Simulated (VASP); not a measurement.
# CoO (Fm-3m) in VASP: settings compared

Aim: see how the results for CoO move with the level of theory and the settings. Levels: LDA, RPBE+D3(BJ)+U. Tasks: elastic constants, single point.

All numbers are computed with VASP 6.6.1; they aren't measurements. Logs are shortened: lines on timing, memory, paths and dates and some standing lists are left out, and cuts for length are marked.

## (1) The cell of the first run

The structure is cubic, space group Fm-3m (No. 225). Conventional cell: a = 4.263 Å, b = 4.263 Å, c = 4.263 Å, α = 90.00°, β = 90.00°, γ = 90.00°. Co (site symmetry m-3m) has 6 O at 2.13 Å within 2.8 Å. Within 2.8 Å of O (site symmetry m-3m) lie 6 Co at 2.13 Å.

## (2) Elastic constants, LDA, collinear spin, ferromagnetic start

The input, INCAR:

```
PREC     = Accurate       # precision mode
ENCUT    = 600            # plane-wave cutoff, eV
EDIFF    = 1E-8           # SCF threshold, eV
ISMEAR   = -1             # smearing method
SIGMA    = 0.05           # smearing width, eV
LREAL    = False          # projectors in reciprocal space
LASPH    = True           # aspherical terms in the spheres
NELM     = 150            # most SCF steps
ALGO     = Normal         # electronic algorithm
ISIF     = 3              # what is computed and relaxed
LWAVE    = False          # write WAVECAR
LCHARG   = False          # write CHGCAR
ISPIN    = 2              # spin polarisation
MAGMOM   = 2 0            # initial moments
LORBIT   = 11             # projections on sites
LMAXMIX  = 4              # l up to which the mixer works
IBRION   = 6              # ionic algorithm
NFREE    = 2            
POTIM    = 0.015          # step
NSW      = 1              # ionic steps
```

The input, KPOINTS:

```
regular mesh
0
Gamma
  8 8 8
```

The input, POSCAR:

```
CoO
1.0
    0.0000000000      2.1315000000      2.1315000000
    2.1315000000      0.0000000000      2.1315000000
    2.1315000000      2.1315000000      0.0000000000
Co O
1 1
Direct
    0.0000000000      0.0000000000      0.0000000000
    0.5000000000      0.5000000000      0.5000000000
```

Potentials or basis: VASP PAW LDA potentials, release 64 (Co, O).

Run with:

```
$ cat potpaw_LDA.64/Co/POTCAR potpaw_LDA.64/O/POTCAR > POTCAR
$ mpirun -np 1 vasp_std > vasp.out
```

OUTCAR:

```text
PREC = Accurate
   ENCUT = 600
   EDIFF = 1E-8
   ISMEAR = -1
   LREAL = False
   LASPH = True
   NELM = 150
   ISIF = 3
   ISPIN = 2
   LORBIT = 11
   IBRION = 6
   NFREE = 2
   POTIM = 0.015
   NSW = 1

 ion  position               nearest neighbor table
   1  0.000  0.000  0.000-   2 2.13   2 2.13   2 2.13   2 2.13   2 2.13   2 2.13
   2  0.500  0.500  0.500-   1 2.13   1 2.13   1 2.13   1 2.13   1 2.13   1 2.13

  LATTYP: Found a face centered cubic cell.
 ALAT       =     4.2630000000

  Lattice vectors:

 A1 = (   0.0000000000,   2.1315000000,   2.1315000000)
 A2 = (   2.1315000000,   0.0000000000,   2.1315000000)
 A3 = (   2.1315000000,   2.1315000000,   0.0000000000)

Analysis of symmetry for initial positions (statically):
[... 25 lines left out ...]
The dynamic configuration has the point symmetry O_h .

Analysis of structural, dynamic, and magnetic symmetry:
=====================================================================
 Subroutine PRICEL returns:
[... 7 lines left out ...]
 out of a pool of 48 trial point group operations.

The overall configuration has the point symmetry O_h .

 Subroutine INISYM returns: Found 48 space group operations
[... 5 lines left out ...]
                                     Primitive cell

  volume of cell :      19.3681

  direct lattice vectors                    reciprocal lattice vectors
     0.000000000  2.131500000  2.131500000    -0.234576589  0.234576589  0.234576589
     2.131500000  0.000000000  2.131500000     0.234576589 -0.234576589  0.234576589
     2.131500000  2.131500000  0.000000000     0.234576589  0.234576589 -0.234576589

  length of vectors
     3.014396208  3.014396208  3.014396208     0.406298571  0.406298571  0.406298571

  position of ions in fractional coordinates (direct lattice)
     0.000000000  0.000000000  0.000000000
     0.500000000  0.500000000  0.500000000

  ion indices of the primitive-cell ions
   primitive index   ion index
                 1           1
                 2           2

----------------------------------------------------------------------------------------

 KPOINTS: regular mesh

Automatic generation of k-mesh.
 Grid dimensions read from file:
 generate k-points for:    8    8    8

 Generating k-lattice:

  Cartesian coordinates                     Fractional coordinates (reciprocal lattice)
    -0.029322074  0.029322074  0.029322074     0.125000000  0.000000000  0.000000000
     0.029322074 -0.029322074  0.029322074     0.000000000  0.125000000  0.000000000
     0.029322074  0.029322074 -0.029322074     0.000000000  0.000000000  0.125000000

  Length of vectors
     0.050787321  0.050787321  0.050787321

  Shift w.r.t. Gamma in fractional coordinates (k-lattice)
     0.000000000  0.000000000  0.000000000

 Subroutine IBZKPT returns following result:
 ===========================================

 Found     29 irreducible k-points:

 Following reciprocal coordinates:
            Coordinates               Weight
  0.000000  0.000000  0.000000      1.000000
  0.125000  0.000000  0.000000      8.000000
  0.250000  0.000000  0.000000      8.000000
  0.375000  0.000000  0.000000      8.000000
  0.500000  0.000000  0.000000      4.000000
  0.125000  0.125000  0.000000      6.000000
[... 16 lines left out ...]
  0.500000  0.250000  0.125000     48.000000
 -0.375000  0.250000  0.125000     24.000000
[... 74 lines left out ...]
  -------------------------------------------------------------------------------------
  Total       -2.4696424     -2.4696424     -2.4696424     -0.0000000     -0.0000000      0.0000000
  in kB     -204.2954279   -204.2954279   -204.2954279     -0.0000000     -0.0000000      0.0000000
  external PRESSURE =    -204.2954279 kB  Pullay stress =       0.0000000 kB
[... 89 lines left out ...]
  FREE ENERGIE OF THE ION-ELECTRON SYSTEM (eV)
  ---------------------------------------------------
  free  energy   TOTEN  =       -14.6937488612 eV

  energy  without entropy=      -14.6593904880  energy(sigma->0) =      -14.67656967

[... ionic steps 4 to 14 ...]

--------------------------------------- Ionic step       15  -------------------------------------------

 number of electron      15.0000005 magnetization       2.7976852

------------------------ aborting loop because EDIFF is reached ----------------------------------------
[... 67 lines left out ...]
--------------------------------------- Ionic step       17  -------------------------------------------

 number of electron      15.0000006 magnetization       2.7977045

 Free energy of the ion-electron system (eV)
  ---------------------------------------------------
  ext. energy  EPLUGINS =         0.00000000
  ---------------------------------------------------
  free energy    TOTEN  =       -14.65844172 eV

  energy without entropy =      -14.62439747  energy(sigma->0) =      -14.64141960

 E-fermi :   7.5996     XC(G=0): -12.8739

 val. band max:        7.5954447207   @ k =   0.0000  -0.2500   0.2500
 cond. band min:       7.6005755634   @ k =  -0.2500   0.2500   0.0000
 fundamental gap:      0.0051308427
 Fermi energy:         7.5995638370

 spin component 1

 k-point     1 :       0.0000    0.0000    0.0000
  band No.  band energies     occupation
      1     -12.4378      1.00000
      2       4.2980      1.00000
      3       4.3141      1.00000
      4       4.3141      1.00000
      5       4.6266      1.00000
      6       4.6323      1.00000
      7       4.6394      1.00000
      8       4.6394      1.00000
      9       4.6609      1.00000
     10       8.5386      0.00000
     11      24.2176      0.00000
     12      25.5286      0.00000
[... 333 lines left out ...]
      1     -11.0930      1.00000
      2       0.0602      1.00000
      3       1.4957      1.00000
      4       1.7821      1.00000
      5       5.1917      1.00000
      6       5.3853      1.00000
      7       5.7781      1.00000
      8       6.5859      1.00000
      9       7.2491      0.99910
     10      14.6730      0.00000
     11      16.1691      0.00000
     12      18.4892      0.00000

 [... further k-points ...]

 spin component 2

 k-point     1 :       0.0000    0.0000    0.0000
  band No.  band energies     occupation
      1     -11.9357      1.00000
      2       4.8857      1.00000
      3       4.8880      1.00000
      4       4.8880      1.00000
      5       6.5136      1.00000
      6       6.5163      1.00000
      7       6.5164      1.00000
      8       7.1720      0.99981
      9       7.1771      0.99979
     10       9.0623      0.00000
     11      24.3080      0.00000
     12      26.1369      0.00000
[... 374 lines left out ...]
  FREE ENERGIE OF THE ION-ELECTRON SYSTEM (eV)
  ---------------------------------------------------
  free  energy   TOTEN  =       -14.6584417214 eV

  energy  without entropy=      -14.6243974718  energy(sigma->0) =      -14.64141960

 INTERNAL STRAIN TENSORS FROM STRAINED CELLS
 ============================================

 INTERNAL STRAIN TENSOR FOR ION    1 for displacements in x,y,z  (eV/Angst):
          X           Y           Z          XY          YZ          ZX
  --------------------------------------------------------------------------------
  x     0.00000    -0.00000    -0.00000     0.00000     0.00000     0.00000
  y    -0.00000    -0.00000     0.00000     0.00000     0.00000     0.00000
  z     0.00000     0.00000     0.00000     0.00000     0.00000     0.00000

 INTERNAL STRAIN TENSORS FROM DISPLACED ATOMS
 ============================================

 INTERNAL STRAIN TENSOR FOR ION    1 for displacements in x,y,z  (eV/Angst):
          X           Y           Z          XY          YZ          ZX
  --------------------------------------------------------------------------------
  x     0.00000     0.00000     0.00000     0.00000     0.00000     0.00000
  y     0.00000     0.00000     0.00000     0.00000     0.00000     0.00000
  z     0.00000     0.00000     0.00000     0.00000     0.00000     0.00000

 INTERNAL STRAIN TENSOR FOR ION    2 for displacements in x,y,z  (eV/Angst):
          X           Y           Z          XY          YZ          ZX
  --------------------------------------------------------------------------------
  x     0.00000     0.00000     0.00000     0.00000     0.00000     0.00000
  y     0.00000     0.00000     0.00000     0.00000     0.00000     0.00000
  z     0.00000     0.00000     0.00000     0.00000     0.00000     0.00000

 Eigenvectors and eigenvalues of the dynamical matrix
 ----------------------------------------------------

   1 f  =    0.001354 THz     0.008507 2PiTHz    0.045163 cm-1     0.005599 meV
             X         Y         Z           dx          dy          dz
      0.000000  0.000000  0.000000     0.013191    0.339974   -0.819130
      2.131500  2.131500  2.131500     0.006868    0.177010   -0.426486
[... 21 lines left out ...]
   6 f/i=    4.369539 THz    27.454622 2PiTHz  145.752123 cm-1    18.070952 meV
             X         Y         Z           dx          dy          dz
      0.000000  0.000000  0.000000     0.000000    0.000000   -0.461812
      2.131500  2.131500  2.131500     0.000000   -0.000000    0.886978

--------------------------------------------------------------------------------------------------------

 ELASTIC MODULI CONTR FROM IONIC RELAXATION (kBar)
 Direction    XX          YY          ZZ          XY          YZ          ZX
 --------------------------------------------------------------------------------
 XX           0.0000      0.0000      0.0000      0.0000      0.0000      0.0000
 YY           0.0000      0.0000      0.0000      0.0000      0.0000      0.0000
 ZZ           0.0000      0.0000      0.0000      0.0000      0.0000      0.0000
 XY           0.0000      0.0000      0.0000      0.0000      0.0000      0.0000
 YZ           0.0000      0.0000      0.0000      0.0000      0.0000      0.0000
 ZX           0.0000      0.0000      0.0000      0.0000      0.0000      0.0000
 --------------------------------------------------------------------------------

 TOTAL ELASTIC MODULI (kBar)
 Direction    XX          YY          ZZ          XY          YZ          ZX
 --------------------------------------------------------------------------------
 XX        1320.8082   1546.3622   1546.3622      0.0000      0.0000      0.0000
 YY        1546.3622   1320.8082   1546.3622      0.0000     -0.0000      0.0000
 ZZ        1546.3622   1546.3622   1320.8082      0.0000      0.0000      0.0000
 XY           0.0000      0.0000      0.0000    -52.2052     -0.0000      0.0000
 YZ           0.0000     -0.0000      0.0000     -0.0000    -52.2052      0.0000
 ZX           0.0000      0.0000      0.0000      0.0000      0.0000    -52.2052
 --------------------------------------------------------------------------------

 total charge

# of ion       s       p       d       tot
------------------------------------------
    1        0.296   0.357   7.181   7.834
    2        1.542   3.382   0.000   4.925
--------------------------------------------------
tot          1.838   3.740   7.181  12.759

 magnetization (x)

# of ion       s       p       d       tot
------------------------------------------
    1        0.019   0.018   2.396   2.433
    2        0.028   0.273   0.000   0.302
--------------------------------------------------
tot          0.047   0.291   2.396   2.734
```

Wall time 9.4 min (1 thread of Intel Xeon Platinum 8259CL at 2.50GHz (Skylake/Cascade Lake), shared host); peak memory 0.26 GiB.

What came out:

| Item | Value |
| --- | --- |
| Net moment | 2.80 μB per cell |
| Site moments | Co +2.43; O +0.30 μB |
| Valence electrons inside the program's atomic spheres | Co 7.83; O 4.92 |
| Elastic constants C11, C12, C44 | 112, 134, -5 GPa |
| Voigt bulk modulus | 127 GPa |
| Highest phonon frequency at Γ, LO-TO splitting left out | 0 cm⁻¹ |
| Most unstable mode | 146i cm⁻¹ |

Phonon frequencies in cm⁻¹ (negative: imaginary):
| q point | frequencies |
| --- | --- |
| (0.000, 0.000, 0.000) | -146 -146 -146 0 0 0 |

Elastic tensor in Voigt notation (GPa, in the Cartesian axes of the cell as first typed):
```
112 134 134   0   0   0
134 112 134   0   0   0
134 134 112   0   0   0
  0   0   0  -5   0   0
  0   0   0   0  -5   0
  0   0   0   0   0  -5
```

Clamped-ion elastic tensor (GPa):
```
112 134 134   0   0   0
134 112 134   0   0   0
134 134 112   0   0   0
  0   0   0  -5   0   0
  0   0   0   0  -5   0
  0   0   0   0   0  -5
```

Note on the elastic constants: the cell is under a tension of 20.4 GPa (a pressure of −20.4 GPa), the mean of the first three numbers on the first "in kB" line of OUTCAR. VASP's IBRION = 6 tables leave the pressure out of the nine constants of the upper-left block (C11, C12, …, C33). This is a convention, and it matters only for a stressed cell: the moduli and the test of stability need the slopes of stress against strain, which include it. So 20.4 GPa was taken from those nine, and the others, such as C44, are unchanged. That makes C11 112 GPa in place of 132, and the Voigt bulk modulus 127 GPa in place of 147. The table in the OUTCAR excerpt is as VASP printed it.

Caveat: the cell is under stress, which shifts elastic constants; some modes are imaginary; the elastic tensor has a negative eigenvalue, so either the cell is unstable as it stands or the mesh is too thin; a cell with one magnetic atom can't hold antiferromagnetic order, which such compounds often take.

(Continued in part 2 of 2.)
